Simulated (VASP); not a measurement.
# Fe (Pm-3m) in VASP: a series of runs, part 4 of 4

VASP 6.6.1. The steps go on from the part before.

**7. Electric field gradients, PBE, collinear spin, ferromagnetic start (volume scaled by 1.06)**

The input, INCAR:

```
PREC = Accurate ; ENCUT = 520
EDIFF = 1E-8 ; ISMEAR = -1
SIGMA = 0.03 ; LREAL = F
LASPH = T ; NELM = 150
ALGO = Normal ; ISIF = 2
LWAVE = F ; LCHARG = F
ISPIN = 2 ; MAGMOM = 3
LORBIT = 11 ; LMAXMIX = 4
GGA = PE ; LEFG = T
NBANDS = 14
```

The input, KPOINTS:

```
Automatic mesh
0
Gamma
  18 18 18
```

The input, POSCAR:

```
Fe
1.0
    2.4142815905      0.0000000000      0.0000000000
    0.0000000000      2.4142815905      0.0000000000
    0.0000000000      0.0000000000      2.4142815905
Fe
1
Direct
    0.0000000000      0.0000000000      0.0000000000
```

Potentials or basis: VASP PAW PBE potentials, release 64 (Fe).

Command:

```
> cat potpaw_PBE.64/Fe/POTCAR > POTCAR
> mpirun -np 1 vasp_std > vasp.out
```

OUTCAR:

```text
PREC = Accurate
   ENCUT = 520
   EDIFF = 1E-8
   ISMEAR = -1
   LREAL = F
   LASPH = T
   NELM = 150
   ISIF = 2
   ISPIN = 2
   LORBIT = 11
   GGA = PE

 ion  position               nearest neighbor table
   1  0.000  0.000  0.000-

  LATTYP: Found a simple cubic cell.
 ALAT       =     2.4142815905

  Lattice vectors:

 A1 = (   2.4142815905,   0.0000000000,   0.0000000000)
 A2 = (   0.0000000000,   2.4142815905,   0.0000000000)
 A3 = (   0.0000000000,   0.0000000000,   2.4142815905)

Analysis of symmetry for initial positions (statically):
=====================================================================
 Subroutine PRICEL returns:
 Original cell was already a primitive cell.

 Routine SETGRP: Setting up the symmetry group for a
 simple cubic supercell.

 Subroutine GETGRP returns: Found 48 space group operations
 (whereof 48 operations were pure point group operations)
 out of a pool of 48 trial point group operations.

The static configuration has the point symmetry O_h .

Analysis of symmetry for dynamics (positions and initial velocities):
=====================================================================
 Subroutine PRICEL returns:
 Original cell was already a primitive cell.

 Routine SETGRP: Setting up the symmetry group for a
 simple cubic supercell.

 Subroutine GETGRP returns: Found 48 space group operations
 (whereof 48 operations were pure point group operations)
 out of a pool of 48 trial point group operations.

The dynamic configuration has the point symmetry O_h .

Analysis of structural, dynamic, and magnetic symmetry:
=====================================================================
 Subroutine PRICEL returns:
 Original cell was already a primitive cell.

 Routine SETGRP: Setting up the symmetry group for a
 simple cubic supercell.

 Subroutine GETGRP returns: Found 48 space group operations
 (whereof 48 operations were pure point group operations)
 out of a pool of 48 trial point group operations.

The overall configuration has the point symmetry O_h .

 Subroutine INISYM returns: Found 48 space group operations
 (whereof 48 operations are pure point group operations),
 and found     1 'primitive' translations

----------------------------------------------------------------------------------------

                                     Primitive cell

  volume of cell :      14.0723

  direct lattice vectors                    reciprocal lattice vectors
     2.414281590  0.000000000  0.000000000     0.414201891  0.000000000  0.000000000
     0.000000000  2.414281590  0.000000000     0.000000000  0.414201891  0.000000000
     0.000000000  0.000000000  2.414281590     0.000000000  0.000000000  0.414201891

  length of vectors
     2.414281590  2.414281590  2.414281590     0.414201891  0.414201891  0.414201891

  position of ions in fractional coordinates (direct lattice)
     0.000000000  0.000000000  0.000000000

  ion indices of the primitive-cell ions
   primitive index   ion index
                 1           1

----------------------------------------------------------------------------------------
[... 111 lines left out ...]
  ---------------------------------------------------
  ext. energy  EPLUGINS =         0.00000000
  ---------------------------------------------------
  free energy    TOTEN  =        -7.47007756 eV

  energy without entropy =       -7.46696867  energy(sigma->0) =       -7.46852312

 E-fermi :   4.1829     XC(G=0): -11.8508

 val. band max:        4.1763799074   @ k =   0.3889   0.3333   0.2222
 cond. band min:       4.2068041321   @ k =   0.4444   0.3889   0.2222
 fundamental gap:      0.0304242247
 Fermi energy:         4.1829004616

 spin component 1

 k-point     1 :       0.0000    0.0000    0.0000
  band No.  band energies     occupation
      1      -3.3484      1.00000
      2       0.4218      1.00000
      3       0.4218      1.00000
      4       3.4608      1.00000
      5       3.4608      1.00000
      6       3.4608      1.00000
      7      22.1518      0.00000
      8      22.1518      0.00000
      9      22.1518      0.00000
     10      25.8650      0.00000
     11      25.8650      0.00000
     12      30.0629      0.00000
     13      42.3454      0.00000
     14      42.3454      0.00000
[... 379 lines left out ...]
      3       1.6982      1.00000
      4       2.6378      1.00000
      5       2.8614      1.00000
      6       3.4085      1.00000
      7      11.2974      0.00000
      8      21.9659      0.00000
      9      26.3817      0.00000
     10      27.4201      0.00000
     11      29.4785      0.00000
     12      33.3487      0.00000
     13      35.3874      0.00000
     14      36.0652      0.00000

 [... further k-points ...]

 spin component 2

 k-point     1 :       0.0000    0.0000    0.0000
  band No.  band energies     occupation
      1      -3.0488      1.00000
      2       2.0563      1.00000
      3       2.0568      1.00000
      4       6.5871      0.00000
      5       6.5872      0.00000
      6       6.5878      0.00000
      7      22.7777      0.00000
      8      22.7777      0.00000
      9      22.7777      0.00000
     10      26.3423      0.00000
     11      26.3424      0.00000
     12      29.9216      0.00000
     13      42.7589      0.00000
     14      42.7589      0.00000
[... 379 lines left out ...]
      3       3.2102      1.00000
      4       5.4885      0.00000
      5       5.5894      0.00000
      6       6.5220      0.00000
      7      12.2437      0.00000
      8      22.5239      0.00000
      9      27.1606      0.00000
     10      27.4931      0.00000
     11      29.9841      0.00000
     12      33.8334      0.00000
     13      36.1035      0.00000
     14      36.4535      0.00000

 [... further k-points ...]
[... 5 lines left out ...]
  --------------------------------------------------------------------------------------
  -------------------------------------------------------------------------------------
  Total       -0.5481364     -0.5481364     -0.5481364     -0.0000000     -0.0000000      0.0000000
  in kB      -62.4073145    -62.4073145    -62.4073145     -0.0000000     -0.0000000      0.0000000
  external PRESSURE =     -62.4073145 kB  Pullay stress =       0.0000000 kB

 VOLUME and BASIS-vectors are now :
 -----------------------------------------------------------------------------
  energy-cutoff  :      520.00
  volume of cell :       14.07
      direct lattice vectors                 reciprocal lattice vectors
     2.414281590  0.000000000  0.000000000     0.414201891  0.000000000  0.000000000
     0.000000000  2.414281590  0.000000000     0.000000000  0.414201891  0.000000000
     0.000000000  0.000000000  2.414281590     0.000000000  0.000000000  0.414201891

 POSITION                                       TOTAL-FORCE (eV/Angst)
 -----------------------------------------------------------------------------------
      0.00000      0.00000      0.00000         0.000000      0.000000      0.000000
 -----------------------------------------------------------------------------------
    total drift:                               -0.000000      0.000000      0.000000

  FREE ENERGIE OF THE ION-ELECTRON SYSTEM (eV)
  ---------------------------------------------------
  free  energy   TOTEN  =        -7.4700775604 eV

  energy  without entropy=       -7.4669686710  energy(sigma->0) =       -7.46852312

 Electric field gradients (V/A^2)
---------------------------------------------------------------------
 ion       V_xx      V_yy      V_zz      V_xy      V_xz      V_yz
---------------------------------------------------------------------
   1       0.000    -0.000     0.000    -0.000     0.000     0.000
---------------------------------------------------------------------

 Electric field gradients after diagonalization (V/A^2)
 (convention: |V_zz| > |V_xx| > |V_yy|)
----------------------------------------------------------------------
 ion       V_xx      V_yy      V_zz     asymmetry (V_yy - V_xx)/ V_zz
----------------------------------------------------------------------
   1       0.000    -0.000     0.000      -0.594
----------------------------------------------------------------------

           NMR quadrupolar parameters

 Cq : quadrupolar parameter    Cq=e*Q*V_zz/h
 eta: asymmetry parameters     (V_yy - V_xx)/ V_zz
 Q  : nuclear electric quadrupole moment in mb (millibarn)
----------------------------------------------------------------------
 ion       Cq(MHz)       eta       Q (mb)
----------------------------------------------------------------------
   1       0.000      -0.594       1.000
----------------------------------------------------------------------

 total charge

# of ion       s       p       d       tot
------------------------------------------
    1        0.477   0.376   6.229   7.083

 magnetization (x)

# of ion       s       p       d       tot
------------------------------------------
    1        0.002  -0.006   2.512   2.508
```

OSZICAR:

```text
N       E                     dE             d eps       ncg     rms          rms(c)
DAV:   1     0.230980544498E+02    0.23098E+02   -0.37635E+03 13210   0.655E+02
DAV:   2    -0.698931792752E+01   -0.30087E+02   -0.27434E+02 13352   0.122E+02
DAV:   3    -0.803162351714E+01   -0.10423E+01   -0.10352E+01 14702   0.241E+01
DAV:   4    -0.803584341740E+01   -0.42199E-02   -0.42193E-02 14672   0.140E+00
DAV:   5    -0.803586977345E+01   -0.26356E-04   -0.26355E-04 15020   0.116E-01    0.882E+00
DAV:   6    -0.760785602467E+01    0.42801E+00   -0.93885E+00 15050   0.338E+01    0.614E+00
DAV:   7    -0.747554344149E+01    0.13231E+00   -0.93202E-01 14956   0.102E+01    0.319E+00
DAV:   8    -0.747418713319E+01    0.13563E-02   -0.64778E-03 13814   0.535E-01    0.136E+00
DAV:   9    -0.746997710649E+01    0.42100E-02   -0.56329E-03 15682   0.424E-01    0.275E-01
DAV:  10    -0.747002536958E+01   -0.48263E-04   -0.27250E-04 14166   0.109E-01    0.712E-02
DAV:  11    -0.747007438286E+01   -0.49013E-04   -0.16561E-04 15008   0.985E-02    0.394E-02
DAV:  12    -0.747007755067E+01   -0.31678E-05   -0.73484E-06 13784   0.258E-02    0.152E-02
DAV:  13    -0.747007854616E+01   -0.99549E-06   -0.11068E-06 14372   0.917E-03    0.662E-03
DAV:  14    -0.747007759732E+01    0.94884E-06   -0.30035E-07 14396   0.525E-03    0.108E-03
DAV:  15    -0.747007755238E+01    0.44938E-07   -0.95144E-09 12444   0.890E-04    0.208E-04
DAV:  16    -0.747007756036E+01   -0.79806E-08   -0.90389E-10  7432   0.234E-04
   1 F= -.74700776E+01 E0= -.74685231E+01  d E =-.310889E-02  mag=     2.5179
```

It took 95 s on 1 thread of Intel Xeon 8259CL, shared host; peak memory 0.18 GiB.

What came out:

```yaml
Free_energy: -7.4701 eV
Pressure: -6.2 GPa
Net_moment: 2.52 μB per cell
Site_moments: Fe +2.51 μB
Valence_electrons_inside_the_program's_atomic_spheres: Fe 7.08
```

Caveat: without QUAD_EFG the Cq values of the log hold for a quadrupole moment of 1 mb, not for the nuclei.

**8. The runs side by side**

| cell | gap on the mesh (eV) | pressure (GPa) | moment (μB) |
| --- | --- | --- | --- |
| a = 2.320 Å, 1 atom | none | 9.4 | 2.31 |
| a = 2.352 Å, 1 atom | none | 2.5 | 2.34 |
| a = 2.368 Å, 1 atom | none | -0.4 | 2.37 |
| a = 2.384 Å, 1 atom | none | -2.7 | 2.41 |
| a = 2.414 Å, 1 atom | none | -6.2 | 2.52 |

Alike in all rows: task electric field gradients; level PBE; potentials or basis VASP PAW PBE potentials, release 64 (Fe); spin collinear, ferromagnetic start; k mesh 18 × 18 × 18; cutoff (eV) 520; smearing fermi-dirac 0.03 eV.

Total energies depend on the potentials used, so only differences within one code and one set of settings carry meaning.
